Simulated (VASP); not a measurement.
# InSe2 (Pmn2_1) in VASP: notebook

The runs below take InSe2 through single point, with PBEsol.

Everything below comes from runs of VASP 6.6.1. Logs are shortened: lines on timing, memory, paths and dates and some standing lists are left out, and cuts for length are marked.

## 1. The cell of the first run

Symmetry: Pmn2_1, No. 31, orthorhombic system. The conventional cell has a = 3.833 Å, b = 9.339 Å, c = 3.833 Å, α = 90.00°, β = 90.00°, γ = 90.00°. In (site symmetry m) has 8 Se at 2.76 to 3.52 Å within 3.6 Å. Within 4.0 Å of Se (site symmetry m) lie 5 In at 2.76 to 3.16 Å and 11 Se at 3.67 to 3.95 Å. Within 4.0 Å of Se (site symmetry m) lie 11 Se at 2.71 to 3.95 Å and 4 In at 2.88 to 3.86 Å.

## 2. Single point, PBEsol (atoms displaced along several vibrational modes)

Input file INCAR:

```
SYSTEM = InSe2
PREC     = Accurate       ! precision mode
ENCUT    = 500            ! plane-wave cutoff, eV
EDIFF    = 1E-6           ! SCF threshold, eV
ISMEAR   = 0              ! smearing method
SIGMA    = 0.15           ! smearing width, eV
LREAL    = .FALSE.        ! projectors in reciprocal space
LASPH    = .TRUE.         ! aspherical terms in the spheres
NELM     = 120            ! most SCF steps
ALGO     = Normal         ! electronic algorithm
ISIF     = 2              ! what is computed and relaxed
LWAVE    = .FALSE.        ! write WAVECAR
LCHARG   = .FALSE.        ! write CHGCAR
GGA      = PS             ! functional
NBANDS   = 34             ! bands
GGA_COMPAT= .FALSE.
```

Input file KPOINTS:

```
Automatic mesh
0
G
  10 10 4
  0 0 0
```

Input file POSCAR:

```
InSe2
1.0
    3.8326248902      0.0000000000      0.0000000000
    0.0000000000      3.8326248902      0.0000000000
    0.0000000000      0.0000000000      9.3391386540
In Se
2 4
Direct
    0.0690665729      0.5000000000      0.7051305665
    0.5690665729      0.0000000000      0.2948694335
    0.0561329767      0.5000000000      0.3669976376
    0.5561329767      0.0000000000      0.6330023624
   -0.1565506715      0.0000000000      0.0077094904
    0.3434493285      0.5000000000     -0.0077094904
```

Potentials or basis: VASP PAW PBE potentials, release 64 (In_d, Se).

On the command line:

```bash
> cat potpaw_PBE.64/In_d/POTCAR potpaw_PBE.64/Se/POTCAR > POTCAR
> mpirun -np 1 vasp_std > vasp.out
```

OUTCAR:

```text
SYSTEM = InSe2
   PREC = Accurate
   ENCUT = 500
   EDIFF = 1E-6
   ISMEAR = 0
   LREAL = .FALSE.
   LASPH = .TRUE.
   NELM = 120
   ISIF = 2
   GGA = PS

 ion  position               nearest neighbor table
   1  0.069  0.500  0.705-   4 2.76   4 2.76   4 2.83   4 2.83   6 2.88   3 3.16
   2  0.569  0.000  0.295-   3 2.76   3 2.76   3 2.83   3 2.83   5 2.88   4 3.16
   3  0.056  0.500  0.367-   2 2.76   2 2.76   2 2.83   2 2.83   1 3.16
   4  0.556  0.000  0.633-   1 2.76   1 2.76   1 2.83   1 2.83   2 3.16
   5  0.843  0.000  0.008-   6 2.71   6 2.71   6 2.71   6 2.71   2 2.88
   6  0.343  0.500  0.992-   5 2.71   5 2.71   5 2.71   5 2.71   1 2.88

  LATTYP: Found a simple tetragonal cell.
 ALAT       =     3.8326248902
 C/A-ratio  =     2.4367473785

  Lattice vectors:

 A1 = (   3.8326248902,   0.0000000000,   0.0000000000)
 A2 = (   0.0000000000,   3.8326248902,   0.0000000000)
 A3 = (   0.0000000000,   0.0000000000,   9.3391386540)

Analysis of symmetry for initial positions (statically):
=====================================================================
 Subroutine PRICEL returns:
 Original cell was already a primitive cell.

 Routine SETGRP: Setting up the symmetry group for a
 simple tetragonal supercell.

 Subroutine GETGRP returns: Found  4 space group operations
 (whereof  2 operations were pure point group operations)
 out of a pool of 16 trial point group operations.

The static configuration has the point symmetry C_1h.
 The point group associated with its full space group is C_2v.

Analysis of symmetry for dynamics (positions and initial velocities):
=====================================================================
 Subroutine PRICEL returns:
 Original cell was already a primitive cell.

 Routine SETGRP: Setting up the symmetry group for a
 simple tetragonal supercell.

 Subroutine GETGRP returns: Found  4 space group operations
 (whereof  2 operations were pure point group operations)
 out of a pool of 16 trial point group operations.

The dynamic configuration has the point symmetry C_1h.
 The point group associated with its full space group is C_2v.

 Subroutine INISYM returns: Found  4 space group operations
 (whereof  2 operations are pure point group operations),
 and found     1 'primitive' translations

----------------------------------------------------------------------------------------

[... 101 lines left out ...]
   LREAL  =      F    real-space projection
   EDIFFG = 0.1E-04   stopping-criterion for IOM
   NSW    =      0    number of steps for IOM
   IBRION =     -1    ionic relax: 0-MD 1-quasi-New 2-CG
   NFREE  =      0    steps in history (QN), initial steepest desc. (CG)
   ISIF   =      2    stress and relaxation
   ISYM   =      2    0-nonsym 1-usesym 2-fastsym
   POTIM  = 0.5000    time-step for ionic-motion
   TEBEG  =    0.0;   TEEND  =   0.0 temperature during run
   PSTRESS=    0.0 pullay stress
   NELECT =      50.0000    total number of electrons
   NUPDOWN=      -1.0000    fix difference up-down
   EMIN   =  10.00;   EMAX   =-10.00  energy-range for DOS
   EFERMI =   0.00;   METHOD = LEGACY
   ISMEAR =     0;   SIGMA  =   0.15  broadening in eV -4-tet -1-fermi 0-gaus
   EFERMI_NEDOS =   21; number of points for ismear=-14 and -15
   IALGO  =     38    algorithm
   IMIX   =      4    mixing-type and parameters
     AMIX     =   0.40;   BMIX     =  1.00
     AMIX_MAG =   1.60;   BMIX_MAG =  1.00
  volume/ion in A,a.u.               =      22.86       154.29
  Fermi-wavevector in a.u.,A,eV,Ry     =   1.169405  2.209855 18.606082  1.367508
  Thomas-Fermi vector in A             =   2.305878
   LORBIT       =      0    0 simple, 1 ext, 2 COOP (PROOUT), +10 PAW based schemes
   GGA     = PS    functional components
   LHFCALC =     F    Hartree Fock is set to
   AEXX    =    0.0000 exact exchange contribution
   IVDW    =     0    specifies the selected vdW correction
   LEPSILON=     F    determine dielectric tensor
   LRPA    =     F    only Hartree local field effects (RPA)
 non-spin polarized calculation
 Gauss-broadening in eV      SIGMA  =   0.15
  energy-cutoff  :      500.00
  volume of cell :      137.18
 maximum number of plane-waves:      3504
   NGX = 13   NGY = 13   NGZ = 35

 number of electron      49.9999986 magnetization

 Free energy of the ion-electron system (eV)
  ---------------------------------------------------
  ext. energy  EPLUGINS =         0.00000000
  ---------------------------------------------------
  free energy    TOTEN  =       -22.94529825 eV

  energy without entropy =      -22.92386937  energy(sigma->0) =      -22.93458381

 E-fermi :   5.7160     XC(G=0): -10.3166

 val. band max:        5.7130460246   @ k =  -0.1000   0.2000   0.5000
 cond. band min:       5.7184554400   @ k =  -0.1000   0.2000   0.2500
 fundamental gap:      0.0054094154
 Fermi energy:         5.7160154994

 k-point     1 :       0.0000    0.0000    0.0000
  band No.  band energies     occupation
      1      -9.9568      2.00000
      2      -9.0642      2.00000
      3      -8.9846      2.00000
      4      -8.8083      2.00000
      5      -8.8046      2.00000
      6      -8.7526      2.00000
[... 877 lines left out ...]
     33      11.5722      0.00000
     34      11.8600      0.00000

 [... further k-points ...]

------------------------ aborting loop because EDIFF is reached ----------------------------------------

  FORCE on cell =-STRESS in cart. coord.  units (eV):
  Direction    XX          YY          ZZ          XY          YZ          ZX
  --------------------------------------------------------------------------------------
  -------------------------------------------------------------------------------------
  Total       -0.0254728      1.4535451      1.0255754      0.0000000      0.0000000      0.0000000
  in kB       -0.2975005     16.9761668     11.9778465      0.0000000      0.0000000      0.0000000
  external PRESSURE =       9.5521709 kB  Pullay stress =       0.0000000 kB

 VOLUME and BASIS-vectors are now :
 -----------------------------------------------------------------------------
  energy-cutoff  :      500.00
  volume of cell :      137.18
      direct lattice vectors                 reciprocal lattice vectors
     3.832624890  0.000000000  0.000000000     0.260917786  0.000000000  0.000000000
     0.000000000  3.832624890  0.000000000     0.000000000  0.260917786  0.000000000
     0.000000000  0.000000000  9.339138654     0.000000000  0.000000000  0.107076256

 POSITION                                       TOTAL-FORCE (eV/Angst)
 -----------------------------------------------------------------------------------
      0.26471      1.91631      6.58531         0.001504      0.000000     -0.073930
      2.18102      0.00000      2.75383         0.001504      0.000000      0.073930
      0.21514      1.91631      3.42744         0.203384      0.000000     -0.058560
      2.13145      0.00000      5.91170         0.203384      0.000000      0.058560
      3.23262      0.00000      0.07200        -0.204888      0.000000      0.102479
      1.31631      1.91631      9.26714        -0.204888      0.000000     -0.102479
 -----------------------------------------------------------------------------------
    total drift:                               -0.001146      0.000000     -0.000007

  FREE ENERGIE OF THE ION-ELECTRON SYSTEM (eV)
  ---------------------------------------------------
  free  energy   TOTEN  =       -22.9452982468 eV

  energy  without entropy=      -22.9238693704  energy(sigma->0) =      -22.93458381
```

stdout:

```text
POSCAR found type information on POSCAR InSe
 POSCAR found :  2 types and       6 ions
 scaLAPACK will be used
 -----------------------------------------------------------------------------
|                                                                             |
|                                                                             |
|     You enforced a specific xc type in the INCAR file but a different       |
|     I HOPE YOU KNOW WHAT YOU ARE DOING!                                     |
|                                                                             |
 -----------------------------------------------------------------------------

 LDA part: xc-table for (Slater+PW92), standard interpolation
 POSCAR, INCAR and KPOINTS ok, starting setup
 FFT: planning ... GRIDC
 FFT: planning ... GRID_SOFT
 FFT: planning ... GRID
 WAVECAR not read
 entering main loop
```

Run time: 6.9 min. Hardware: 1 thread of Oxide Virtual Turin-like, shared host; peak memory 0.45 GiB.

Results:

```yaml
Free_energy: -22.9453 eV
Pressure: 1.0 GPa
Largest_force: 0.229 eV/Å
Band_gap_on_the_k_mesh: zero (bands 25 and 26 overlap by 1.95 eV)
```

Forces on the atoms (eV/Å):
```
In   0.002  0.000 -0.074
In   0.002  0.000  0.074
Se   0.203  0.000 -0.059
Se   0.203  0.000  0.059
Se  -0.205  0.000  0.102
Se  -0.205  0.000 -0.102
```

Caveat: the cell differs from its parent crystal (atoms displaced along several vibrational modes); the PAW data sets were made with another functional, which shifts forces and pressure a little; spin-orbit coupling is left out, which moves the levels of the heavy elements.

## 3. Single point, PBEsol

Input file INCAR:

```
SYSTEM = InSe2
PREC = Accurate
ENCUT = 500
EDIFF = 1E-6
ISMEAR = 0
SIGMA = 0.15
LREAL = .False.
LASPH = .True.
NELM = 120
ALGO = Normal
ISIF = 2
LWAVE = .False.
LCHARG = .False.
GGA = PS
NBANDS = 34
GGA_COMPAT = .False.
```

Input file KPOINTS:

```
regular mesh
0
Gamma
  10 10 4
  0 0 0
```

Input file POSCAR:

```
InSe2
1.0
    3.8326248902      0.0000000000      0.0000000000
    0.0000000000      3.8326248902      0.0000000000
    0.0000000000      0.0000000000      9.3391386540
In Se
2 4
Direct
    0.0138133146      0.5000000000      0.7051305665
    0.5138133146      0.0000000000      0.2948694335
    0.0112265953      0.5000000000      0.3669976376
    0.5112265953      0.0000000000      0.6330023624
   -0.0313101343      0.0000000000     -0.0077094904
    0.4686898657      0.5000000000      0.0077094904
```

Potentials or basis: VASP PAW PBE potentials, release 64 (In_d, Se).

On the command line:

```bash
> cat potpaw_PBE.64/In_d/POTCAR potpaw_PBE.64/Se/POTCAR > POTCAR
> mpirun -np 1 vasp_std > vasp.out
```

OUTCAR:

```text
SYSTEM = InSe2
   PREC = Accurate
   ENCUT = 500
   EDIFF = 1E-6
   ISMEAR = 0
   LREAL = .False.
   LASPH = .True.
   NELM = 120
   ISIF = 2
   GGA = PS

 ion  position               nearest neighbor table
   1  0.014  0.500  0.705-   4 2.79   4 2.79   4 2.80   4 2.80   3 3.16   5 3.30   5 3.30   6 3.32

   2  0.514  0.000  0.295-   3 2.79   3 2.79   3 2.80   3 2.80   4 3.16   6 3.30   6 3.30   5 3.32

   3  0.011  0.500  0.367-   2 2.79   2 2.79   2 2.80   2 2.80   1 3.16
[... 1100 lines left out ...]
  -------------------------------------------------------------------------------------
  Total        0.4514651     -0.3500336      0.1189262      0.0000000      0.0000000      0.0000000
  in kB        5.2727275     -4.0880944      1.3889566      0.0000000      0.0000000      0.0000000
  external PRESSURE =       0.8578632 kB  Pullay stress =       0.0000000 kB

 VOLUME and BASIS-vectors are now :
 -----------------------------------------------------------------------------
  energy-cutoff  :      500.00
  volume of cell :      137.18
      direct lattice vectors                 reciprocal lattice vectors
     3.832624890  0.000000000  0.000000000     0.260917786  0.000000000  0.000000000
     0.000000000  3.832624890  0.000000000     0.000000000  0.260917786  0.000000000
     0.000000000  0.000000000  9.339138654     0.000000000  0.000000000  0.107076256

 POSITION                                       TOTAL-FORCE (eV/Angst)
 -----------------------------------------------------------------------------------
      0.05294      1.91631      6.58531         0.014411      0.000000     -0.008722
      1.96925      0.00000      2.75383         0.014411      0.000000      0.008722
      0.04303      1.91631      3.42744        -0.007055      0.000000      0.004298
      1.95934      0.00000      5.91170        -0.007055      0.000000     -0.004298
      3.71262      0.00000      9.26714        -0.007357      0.000000      0.018988
      1.79631      1.91631      0.07200        -0.007357      0.000000     -0.018988
 -----------------------------------------------------------------------------------
    total drift:                               -0.000816      0.000000     -0.000007

  FREE ENERGIE OF THE ION-ELECTRON SYSTEM (eV)
  ---------------------------------------------------
  free  energy   TOTEN  =       -22.7468793262 eV

  energy  without entropy=      -22.7209489754  energy(sigma->0) =      -22.73391415
```

Wall time 5.6 min (1 thread of Oxide Virtual Turin-like, shared host); peak memory 0.45 GiB.

What came out:

* Free energy: -22.7469 eV
* Pressure: 0.1 GPa
* Largest force: 0.020 eV/Å
* Band gap on the k mesh: zero (bands 25 and 26 overlap by 2.31 eV)

Forces in eV/Å, atoms in the order of the input:
```
In   0.014  0.000 -0.009
In   0.014  0.000  0.009
Se  -0.007  0.000  0.004
Se  -0.007  0.000 -0.004
Se  -0.007  0.000  0.019
Se  -0.007  0.000 -0.019
```

Levels at points of the mesh, in eV from the Fermi level:
```
           k point  band 22  band 23  band 24  band 25  band 26  band 27  band 28  band 29
(0.00, 0.00, 0.00)    -1.96    -1.79    -1.79     0.18     0.68     2.88     3.00     3.23
(0.50, 0.00, 0.00)    -2.01    -1.38    -1.38    -0.99    -0.99     2.01     2.01     3.07
(0.00, 0.50, 0.00)    -1.98    -1.16    -1.16    -0.98    -0.98     1.81     1.81     3.09
(0.50, 0.50, 0.00)    -3.78    -1.58    -1.58    -1.03    -1.03     2.52     2.52     3.85
(0.00, 0.00, 0.50)    -1.71    -1.71    -0.93     0.13     0.76     2.03     2.89     3.00
(0.50, 0.00, 0.50)    -1.62    -1.04    -1.04    -1.01    -1.01     1.32     1.32     3.60
(0.00, 0.50, 0.50)    -1.71    -1.00    -1.00    -0.79    -0.79     1.11     1.11     3.64
(0.50, 0.50, 0.50)    -3.57    -1.99    -1.99    -1.44    -1.44     3.52     3.52     4.78
```

Caveat: the PAW data sets were made with another functional, which shifts forces and pressure a little; spin-orbit coupling is left out, which moves the levels of the heavy elements.
